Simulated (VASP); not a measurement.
# Pb (P6/mmm) in VASP: relaxation of cell and atoms with r2SCAN

Aim: the relaxation of cell and atoms of Pb with r2SCAN.

Program: VASP 6.6.1. These are calculated values, not measurements. Logs are shortened: lines on timing, memory, paths and dates and some standing lists are left out, and cuts for length are marked.

### 1 The cell of the first run

Symmetry: P6/mmm, No. 191, hexagonal system. The conventional cell has a = 4.289 Å, b = 4.289 Å, c = 2.652 Å, α = 90.00°, β = 90.00°, γ = 120.00°. Within 3.5 Å of Pb (site symmetry 6/mmm) lie 14 Pb at 2.65 to 2.81 Å. Within 3.3 Å of Pb (site symmetry -6m2) lie 11 Pb at 2.48 to 2.81 Å.

This isn't the form of Pb at room conditions, which is fcc.

### 2 Relaxation of cell and atoms, r2SCAN

Input file POSCAR:

```
Pb
1.0
    4.2893122621      0.0000000000      0.0000000000
   -2.1446561311      3.7146533838      0.0000000000
    0.0000000000      0.0000000000      2.6522274270
Pb
3
Direct
    0.0000000000      0.0000000000      0.0000000000
    0.3333333333      0.6666666667      0.5000000000
    0.6666666667      0.3333333333      0.5000000000
```

Input file INCAR.step1:

```
PREC     = Accurate       # precision mode
ENCUT    = 600            # plane-wave cutoff, eV
ISMEAR   = 0              # smearing method
SIGMA    = 0.1            # smearing width, eV
LREAL    = F              # projectors in reciprocal space
LASPH    = T              # aspherical terms in the spheres
NELM     = 60             # most SCF steps
GGA      = PE             # functional
ALGO     = Normal         # electronic algorithm
EDIFF    = 1E-4           # SCF threshold, eV
LWAVE    = T              # write WAVECAR
LCHARG   = F              # write CHGCAR
```

Input file INCAR.step2:

```
PREC     = Accurate       # precision mode
ENCUT    = 600            # plane-wave cutoff, eV
EDIFF    = 1E-6           # SCF threshold, eV
ISMEAR   = 0              # smearing method
SIGMA    = 0.1            # smearing width, eV
LREAL    = F              # projectors in reciprocal space
LASPH    = T              # aspherical terms in the spheres
NELM     = 60             # most SCF steps
ALGO     = Normal         # electronic algorithm
ISIF     = 3              # what is computed and relaxed
LWAVE    = F              # write WAVECAR
LCHARG   = F              # write CHGCAR
METAGGA  = R2SCAN         # meta-GGA
LMIXTAU  = T            
IBRION   = 2              # ionic algorithm
NSW      = 80             # ionic steps
EDIFFG   = -0.05          # ionic threshold
ISTART   = 1
```

Input file KPOINTS:

```
Automatic mesh
0
Gamma
  6 6 8
```

Potentials or basis: VASP PAW PBE potentials, release 64 (Pb_d).

Command:

```sh
$ cat potpaw_PBE.64/Pb_d/POTCAR > POTCAR
$ cp INCAR.step1 INCAR
$ mpirun -np 1 vasp_std > vasp.out
$ cp INCAR.step2 INCAR
$ mpirun -np 1 vasp_std > vasp.out
```

OUTCAR:

```text
PREC = Accurate
   ENCUT = 600
   EDIFF = 1E-6
   ISMEAR = 0
   LREAL = F
   LASPH = T
   NELM = 60
   ISIF = 3
   METAGGA = R2SCAN
   IBRION = 2
   NSW = 80
   EDIFFG = -0.05
   ISTART = 1

 ion  position               nearest neighbor table
   1  0.000  0.000  0.000-   2 2.81   3 2.81   2 2.81   3 2.81   3 2.81   3 2.81   2 2.81   2 2.81
                             3 2.81   3 2.81   2 2.81   2 2.81
   2  0.333  0.667  0.500-   3 2.48   3 2.48   3 2.48   1 2.81   1 2.81   1 2.81   1 2.81   1 2.81
                             1 2.81   3 3.63   3 3.63   3 3.63   3 3.63   3 3.63   3 3.63
   3  0.667  0.333  0.500-   2 2.48   2 2.48   2 2.48   1 2.81   1 2.81   1 2.81   1 2.81   1 2.81
                             1 2.81   2 3.63   2 3.63   2 3.63   2 3.63   2 3.63   2 3.63

  LATTYP: Found a hexagonal cell.
 ALAT       =     4.2893122621
 C/A-ratio  =     0.6183339577

  Lattice vectors:

 A1 = (   4.2893122621,   0.0000000000,   0.0000000000)
 A2 = (  -2.1446561311,   3.7146533838,   0.0000000000)
 A3 = (   0.0000000000,   0.0000000000,   2.6522274270)

Analysis of symmetry for initial positions (statically):
=====================================================================
 Subroutine PRICEL returns:
 Original cell was already a primitive cell.

 Routine SETGRP: Setting up the symmetry group for a
 hexagonal supercell.

 Subroutine GETGRP returns: Found 24 space group operations
 (whereof 24 operations were pure point group operations)
 out of a pool of 24 trial point group operations.

The static configuration has the point symmetry D_6h.

Analysis of symmetry for dynamics (positions and initial velocities):
=====================================================================
 Subroutine PRICEL returns:
 Original cell was already a primitive cell.

 Routine SETGRP: Setting up the symmetry group for a
 hexagonal supercell.

 Subroutine GETGRP returns: Found 24 space group operations
 (whereof 24 operations were pure point group operations)
 out of a pool of 24 trial point group operations.

The dynamic configuration has the point symmetry D_6h.

 Subroutine INISYM returns: Found 24 space group operations
 (whereof 24 operations are pure point group operations),
 and found     1 'primitive' translations

----------------------------------------------------------------------------------------

                                     Primitive cell

  volume of cell :      42.2588

  direct lattice vectors                    reciprocal lattice vectors
     4.289312262  0.000000000  0.000000000     0.233137608  0.134602061  0.000000000
    -2.144656131  3.714653384  0.000000000     0.000000000  0.269204121  0.000000000
     0.000000000  0.000000000  2.652227427     0.000000000  0.000000000  0.377041573

  length of vectors
     4.289312262  4.289312262  2.652227427     0.269204121  0.269204121  0.377041573

  position of ions in fractional coordinates (direct lattice)
     0.000000000  0.000000000  0.000000000
     0.333333333  0.666666667  0.500000000
     0.666666667  0.333333333  0.500000000

  ion indices of the primitive-cell ions
   primitive index   ion index
                 1           1
                 2           2
                 3           3

----------------------------------------------------------------------------------------

 KPOINTS: Automatic mesh

Automatic generation of k-mesh.
 Grid dimensions read from file:
 generate k-points for:    6    6    8

 Generating k-lattice:

  Cartesian coordinates                     Fractional coordinates (reciprocal lattice)
     0.038856268  0.022433677  0.000000000     0.166666667  0.000000000  0.000000000
     0.000000000  0.044867354  0.000000000     0.000000000  0.166666667  0.000000000
     0.000000000  0.000000000  0.047130197     0.000000000  0.000000000  0.125000000

  Length of vectors
     0.044867354  0.044867354  0.047130197

  Shift w.r.t. Gamma in fractional coordinates (k-lattice)
     0.000000000  0.000000000  0.000000000

 Subroutine IBZKPT returns following result:
 ===========================================

 Found     35 irreducible k-points:

 Following reciprocal coordinates:
            Coordinates               Weight
  0.000000  0.000000  0.000000      1.000000
  0.166667  0.000000  0.000000      6.000000
  0.333333  0.000000  0.000000      6.000000
  0.500000  0.000000  0.000000      3.000000
  0.166667  0.166667  0.000000      6.000000
  0.333333  0.166667  0.000000     12.000000
[... 16 lines left out ...]
  0.166667  0.000000  0.375000     12.000000
  0.333333  0.000000  0.375000     12.000000
 [... further k-points ...]
   k-points           NKPTS =     35   k-points in BZ     NKDIM =     35   number of bands    NBANDS=     25
   number of dos      NEDOS =    301   number of ions     NIONS =      3
   total plane-waves  NPLWV =  31104
   dimension x,y,z NGX =    36 NGY =   36 NGZ =   24
   dimension x,y,z NGXF=    72 NGYF=   72 NGZF=   48
   ions per type =               3
   NGX,Y,Z   is equivalent  to a cutoff of  13.95, 13.95, 15.04 a.u.
   NGXF,Y,Z  is equivalent  to a cutoff of  27.91, 27.91, 30.09 a.u.
 SYSTEM =  unknown system
   PREC   = accura    normal or accurate (medium, high low for compatibility)
   ISTART =      1    job   : 0-new  1-cont  2-samecut
   ICHARG =      0    charge: 1-file 2-atom 10-const
   ISPIN  =      1    spin polarized calculation?
   LNONCOLLINEAR =      F non collinear calculations
   LSORBIT =      F    spin-orbit coupling
   LASPH  =      T    aspherical Exc in radial PAW
   ENCUT  =  600.0 eV  44.10 Ry    6.64 a.u.   8.57  8.57  5.30*2*pi/ulx,y,z
   NELM   =     60;   NELMIN=  2; NELMDL=  0     # of ELM steps
   EDIFF  = 0.1E-05   stopping-criterion for ELM
   LREAL  =      F    real-space projection
   EDIFFG = -.5E-01   stopping-criterion for IOM
   NSW    =     80    number of steps for IOM
   IBRION =      2    ionic relax: 0-MD 1-quasi-New 2-CG
   NFREE  =      1    steps in history (QN), initial steepest desc. (CG)
   ISIF   =      3    stress and relaxation
   ISYM   =      2    0-nonsym 1-usesym 2-fastsym
   POTIM  = 0.5000    time-step for ionic-motion
   TEBEG  =    0.0;   TEEND  =   0.0 temperature during run
   PSTRESS=    0.0 pullay stress
   NELECT =      42.0000    total number of electrons
   NUPDOWN=      -1.0000    fix difference up-down
   EMIN   =  10.00;   EMAX   =-10.00  energy-range for DOS
   EFERMI =   0.00;   METHOD = LEGACY
   ISMEAR =     0;   SIGMA  =   0.10  broadening in eV -4-tet -1-fermi 0-gaus
   EFERMI_NEDOS =   21; number of points for ismear=-14 and -15
   IALGO  =     38    algorithm
   IMIX   =      4    mixing-type and parameters
     AMIX     =   0.40;   BMIX     =  1.00
     AMIX_MAG =   1.60;   BMIX_MAG =  1.00
  volume/ion in A,a.u.               =      14.09        95.06
  Fermi-wavevector in a.u.,A,eV,Ry     =   1.633750  3.087340 36.315856  2.669140
  Thomas-Fermi vector in A             =   2.725503
   LORBIT       =      0    0 simple, 1 ext, 2 COOP (PROOUT), +10 PAW based schemes
   METAGGA = R2SCAN    functional components
   LHFCALC =     F    Hartree Fock is set to
   AEXX    =    0.0000 exact exchange contribution
   IVDW    =     0    specifies the selected vdW correction
   LEPSILON=     F    determine dielectric tensor
   LRPA    =     F    only Hartree local field effects (RPA)
 conjugate gradient relaxation of ions
 non-spin polarized calculation
 Gauss-broadening in eV      SIGMA  =   0.10
  energy-cutoff  :      600.00
  volume of cell :       42.26
 maximum number of plane-waves:      1432
 NGX is ok and might be reduce to    36
   NGX = 17   NGY = 17   NGZ = 11

--------------------------------------- Ionic step        1  -------------------------------------------

 number of electron      42.0000002 magnetization

 Free energy of the ion-electron system (eV)
  ---------------------------------------------------
  ext. energy  EPLUGINS =         0.00000000
  ---------------------------------------------------
  free energy    TOTEN  =      -150.46738189 eV

  energy without entropy =     -150.46316926  energy(sigma->0) =     -150.46527558

------------------------ aborting loop because EDIFF is reached ----------------------------------------

  FORCE on cell =-STRESS in cart. coord.  units (eV):
  Direction    XX          YY          ZZ          XY          YZ          ZX
  --------------------------------------------------------------------------------------
  -------------------------------------------------------------------------------------
  Total       69.3259483     69.3259483     57.7460925     -0.0000000      0.0000000      0.0000000
  in kB     2628.3892337   2628.3892338   2189.3563885     -0.0000000      0.0000000      0.0000000
  external PRESSURE =    2482.0449520 kB  Pullay stress =       0.0000000 kB

 VOLUME and BASIS-vectors are now :
 -----------------------------------------------------------------------------
  energy-cutoff  :      600.00
  volume of cell :       42.26
      direct lattice vectors                 reciprocal lattice vectors
     4.289312262  0.000000000  0.000000000     0.233137608  0.134602061  0.000000000
    -2.144656131  3.714653384  0.000000000     0.000000000  0.269204121  0.000000000
     0.000000000  0.000000000  2.652227427     0.000000000  0.000000000  0.377041573
[... 2266 lines left out ...]
 POSITION                                       TOTAL-FORCE (eV/Angst)
 -----------------------------------------------------------------------------------
     -0.00000      0.00000      0.00000         0.000000      0.000000      0.000000
     -0.00000      3.31133      1.69852        -0.000000     -0.000000     -0.000000
      2.86770      1.65566      1.69852         0.000000      0.000000      0.000000
 -----------------------------------------------------------------------------------
    total drift:                                0.000000      0.000000     -0.000000

  FREE ENERGIE OF THE ION-ELECTRON SYSTEM (eV)
  ---------------------------------------------------
  free  energy   TOTEN  =      -168.6685207135 eV

  energy  without entropy=     -168.6606050293  energy(sigma->0) =     -168.66456287

--------------------------------------- Ionic step        8  -------------------------------------------

 number of electron      41.9999984 magnetization

 Free energy of the ion-electron system (eV)
  ---------------------------------------------------
  ext. energy  EPLUGINS =         0.00000000
  ---------------------------------------------------
  free energy    TOTEN  =      -168.69568331 eV

  energy without entropy =     -168.68893659  energy(sigma->0) =     -168.69230995

 E-fermi :   6.9310     XC(G=0): -10.8051

 val. band max:        6.8650984783   @ k =   0.1667   0.0000   0.1250
 cond. band min:       6.9522385795   @ k =   0.1667   0.1667   0.5000
 fundamental gap:      0.0871401012
 Fermi energy:         6.9310485656

 k-point     1 :       0.0000    0.0000    0.0000
  band No.  band energies     occupation
      1     -10.9646      2.00000
      2     -10.8207      2.00000
      3     -10.7825      2.00000
      4     -10.7824      2.00000
      5     -10.6833      2.00000
      6     -10.6833      2.00000
[... 685 lines left out ...]
 POSITION                                       TOTAL-FORCE (eV/Angst)
 -----------------------------------------------------------------------------------
      0.00000      0.00000      0.00000        -0.000000     -0.000000     -0.000000
     -0.00000      3.26259      1.67677        -0.000000     -0.000000     -0.000000
      2.82548      1.63129      1.67677         0.000000      0.000000      0.000000
 -----------------------------------------------------------------------------------
    total drift:                                0.000000      0.000000     -0.000000

  FREE ENERGIE OF THE ION-ELECTRON SYSTEM (eV)
  ---------------------------------------------------
  free  energy   TOTEN  =      -168.6956833117 eV

  energy  without entropy=     -168.6889365851  energy(sigma->0) =     -168.69230995

 reached required accuracy - stopping structural energy minimisation
```

Wall time 39 min (1 thread of Intel Xeon 8259CL, shared host); peak memory 0.21 GiB.

Results:

- Free energy: -168.6957 eV
- Relaxed volume: 30.91 Å³/atom
- Relaxed cell: a = 5.651 Å, b = 5.651 Å, c = 3.354 Å, α = 90.00°, β = 90.00°, γ = 120.00°
- Space group after relaxing (to 0.1 Å): P6/mmm (No. 191)
- Pressure after relaxing: -0.1 GPa
- Band gap on the k mesh: zero (bands 21 and 22 overlap by 3.32 eV)

Final structure:
```
CELL_PARAMETERS angstrom
5.65097 0.00000 0.00000
-2.82548 4.89388 0.00000
0.00000 0.00000 3.35355
ATOMIC_POSITIONS crystal
Pb 0.00000 0.00000 0.00000
Pb 0.33333 0.66667 0.50000
Pb 0.66667 0.33333 0.50000
```

Caveat: the volume moved by over 15 % at a fixed basis, so the end points are rough; the PAW data sets were made with another functional, which shifts forces and pressure a little; spin-orbit coupling is left out, which moves the levels of the heavy elements.

The gap in the log of VASP goes by the Fermi energy; the results here count the filled bands.